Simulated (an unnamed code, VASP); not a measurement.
# One calculation of Al7Tl, two programs

The input INCAR:

```
PREC = Accurate
ENCUT = 520
EDIFF = 1E-6
ISMEAR = 0
SIGMA = 0.1
LREAL = False
LASPH = True
NELM = 100
ALGO = Fast
ISIF = 2
LWAVE = False
LCHARG = False
GGA = PE
NBANDS = 27
```

KPOINTS

```
Automatic mesh
0
Gamma
  4 4 4
```

File POSCAR:

```
Al7Tl
1.0
    5.4005470900      0.0000000000      0.0000000000
    0.0000000000      5.4005470900      0.0000000000
    0.0000000000      0.0000000000      5.4005470900
Al Tl
7 1
Direct
    0.5000000000      0.0000000000      0.0000000000
    0.0000000000      0.5000000000      0.0000000000
    0.0000000000      0.0000000000      0.5000000000
    0.0000000000      0.5000000000      0.5000000000
    0.5000000000      0.0000000000      0.5000000000
    0.5000000000      0.5000000000      0.0000000000
    0.5000000000      0.5000000000      0.5000000000
    0.0000000000      0.0000000000      0.0000000000
```

Input for the unnamed code:

```yaml
crystal:
  lattice:
    - [5.40054709, 0.0, 0.0]
    - [0.0, 5.40054709, 0.0]
    - [0.0, 0.0, 5.40054709]
  atoms:
    - { symbol: Al, position: [0.5, 0.0, 0.0] }
    - { symbol: Al, position: [0.0, 0.5, 0.0] }
    - { symbol: Al, position: [0.0, 0.0, 0.5] }
    - { symbol: Al, position: [0.0, 0.5, 0.5] }
    - { symbol: Al, position: [0.5, 0.0, 0.5] }
    - { symbol: Al, position: [0.5, 0.5, 0.0] }
    - { symbol: Al, position: [0.5, 0.5, 0.5] }
    - { symbol: Tl, position: [0.0, 0.0, 0.0] }
basis:
  ecutwfc: 420
kpoints:
  mp_grid: { grid: [4, 4, 4] }
hamiltonian:
  xc: pbe
scf:
  occupations: { method: gaussian, width: 0.1 }
  lower_state_search: "off"
output:
  forces: true
  stress: true
  eigenvalues: true
```

Alike in both runs: task single point; functional PBE; k mesh 4 × 4 × 4; occupations gaussian, width 0.1 eV; no spin polarisation.

|  | VASP | unnamed code |
| --- | --- | --- |
| version | VASP 6.6.1 | unnamed code |
| potentials or method | VASP PAW PBE potentials, release 64 (Al, Tl_d) | scalar-relativistic, plane waves, PAW |
| plane-wave cutoff (eV) | 520 | 420 |
| valence electrons in the cell | 34 | 34 |

|  | VASP | unnamed code | unnamed code less VASP |
| --- | --- | --- | --- |
| gap on the k mesh at the Fermi level (eV) | none | none | - |
| pressure (GPa) | 5.2 | 5.2 | +0.03 |

A gap of «none» marks a metal or a gap that the smearing closes.

Spin-orbit coupling is off throughout.

Time and hardware:

- unnamed code: 2.6 s of wall time on 1 thread of an Arm Neoverse V1, started by `dft run input.yaml --threads 1 --pin off --max-ram 2048MiB --backend cpu --events-out ev --progress --plain --runs-dir out`.

Each time is that of a single run on a shared host, so it is rough. A run may also have computed things that aren't shown. The unnamed code was a development build. These times show the scale of the cost.
